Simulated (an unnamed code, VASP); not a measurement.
**MgO in VASP and in the unnamed code**

INCAR

```
PREC     = Accurate       # precision mode
ENCUT    = 520            # plane-wave cutoff, eV
EDIFF    = 1E-6           # SCF threshold, eV
ISMEAR   = 0              # smearing method
SIGMA    = 0.02           # smearing width, eV
LREAL    = False          # projectors in reciprocal space
LASPH    = True           # aspherical terms in the spheres
NELM     = 120            # most SCF steps
ALGO     = Normal         # electronic algorithm
ISIF     = 2              # what is computed and relaxed
LWAVE    = False          # write WAVECAR
LCHARG   = False          # write CHGCAR
LDIPOL   = True         
IDIPOL   = 3            
DIPOL    = 0.5 0.5 0.500
GGA      = CA             # functional
NBANDS   = 11             # bands
GGA_COMPAT= False        
NELMDL   = -8
```

File KPOINTS:

```
regular mesh
0
Gamma
  9 9 1
```

File POSCAR:

```
MgO
1.0
    3.2910000000      0.0000000000      0.0000000000
   -1.6455000000      2.8500896038      0.0000000000
    0.0000000000      0.0000000000     28.0000000000
Mg O
1 1
Direct
    0.3333333333      0.6666666667      0.5101964286
    0.6666666667      0.3333333333      0.4898035714
```

Input for the unnamed code:

```yaml
crystal:
  lattice:
    - [3.291, 0.0, 0.0]
    - [-1.6455, 2.8500896038, 0.0]
    - [0.0, 0.0, 28.0]
  atoms:
    - { symbol: Mg, position: [0.3333333333, 0.6666666667, 0.5101964286] }
    - { symbol: O, position: [0.6666666667, 0.3333333333, 0.4898035714] }
  periodic: [true, true, false]
basis:
  ecutwfc: 420
kpoints:
  mp_grid: { grid: [9, 9, 1] }
hamiltonian:
  xc: lda
scf:
  occupations: { method: gaussian, width: 0.02 }
output:
  forces: true
  stress: true
  eigenvalues: true
```

Alike in both runs: task single point; functional LDA; k mesh 9 × 9 × 1; occupations gaussian, width 0.02 eV; no spin polarisation.

```csv
,VASP,unnamed code
version,VASP 6.6.1,unnamed code
potentials or method,"VASP PAW LDA potentials, release 64 (Mg, O), cutoff 520 eV","scalar-relativistic, plane waves, PAW"
valence electrons in the cell,8,16
```

VASP gave:

| Property | Result |
| --- | --- |
| gap on the k mesh at the Fermi level (eV) | 1.69 |
| least direct gap on the mesh (eV) | 1.69 |
| rms of the force components (eV/Å) | 1.744 |

Q: Estimate the unnamed code's values.

A: gap on the k mesh at the Fermi level (eV): 1.71; least direct gap on the mesh (eV): 1.71; rms of the force components (eV/Å): 1.722.

LDA's correlation is that of Perdew and Zunger in VASP and of Perdew and Wang (1992) in the unnamed code. Atom by atom the forces differ by 0.022 eV/Å (rms over components). VASP's potentials hold 8 valence electrons a cell and the unnamed code's 16, so a difference there can come from the potentials and not from the codes.

How long it took:

|  | VASP | unnamed code |
| --- | --- | --- |
| wall time | not given | 0.69 s |
| run on | 1 core | 4 threads |
| processor | AMD EPYC 7R43 (Zen 3) | Intel Xeon 6975P-C (Granite Rapids) |
| launch command | `mpirun -np 1 vasp_std > vasp.out` | `dft run input.yaml --threads 4 --pin off --max-ram 12288MiB --backend cpu --events-out ev --progress --plain --runs-dir out` |

Each run was timed once on a shared host, so it is rough. A time includes anything else that the run computed. The unnamed code was a development build.
